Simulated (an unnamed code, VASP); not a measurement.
# One calculation of CoO, two programs

```
CELL_PARAMETERS angstrom
2.90981 0.00000 0.00000
-1.45490 2.51997 0.00000
0.00000 0.00000 7.76173
ATOMIC_POSITIONS crystal
Co 0.66667 0.00000 0.66667
Co 0.00000 0.66667 0.33333
Co 0.33333 0.33333 0.00000
O 0.66667 0.00000 0.16667
O 0.00000 0.66667 0.83333
O 0.33333 0.33333 0.50000
```

Alike in both runs: functional PBE; k mesh 6 × 6 × 2; occupations gaussian, width 0.1 eV; collinear spin.

The unnamed code relaxed the structure, and its values are those at the end. VASP's run is a single point on that final structure, the one shown.

|  | VASP | unnamed code |
| --- | --- | --- |
| version | VASP 6.6.1 | unnamed code |
| potentials or method | VASP PAW PBE potentials, release 64 (Co, O) | scalar-relativistic, plane waves, PAW |
| plane-wave cutoff (eV) | 520 | 420 |
| valence electrons in the cell | 45 | 69 |

|  | VASP | unnamed code | unnamed code less VASP |
| --- | --- | --- | --- |
| gap on the k mesh at the Fermi level (eV) | none | none | - |
| pressure (GPa) | -0.8 | 0.0 | +0.81 |
| net moment per atom (μB) | 1.39 | 1.42 | +0.025 |
| size of the moment on the site where the two differ most (μB) | 2.48 | 2.43 | -0.046 |

Site moments also hang on the region over which each program counts them. A gap of «none» marks a metal or a gap that the smearing closes. The functional is the same, so the differences come from potentials, cutoffs and numerics. VASP's potentials hold 45 valence electrons a cell and the unnamed code's 69, so a difference there can come from the potentials and not from the codes.

The k mesh is coarse, so the values compare programs but aren't converged.

Run times:

- unnamed code: 129 s of wall time on 1 thread of an Arm Neoverse V2, started by `dft run input.yaml --threads 1 --pin off --max-ram 2560MiB --backend cpu --events-out ev --progress --plain --runs-dir out`.

Each time is that of a single run on a shared host, so it is rough. The unnamed code's time covers its whole relaxation, of 11 steps. The unnamed code was a development build. These times show the scale of the cost.
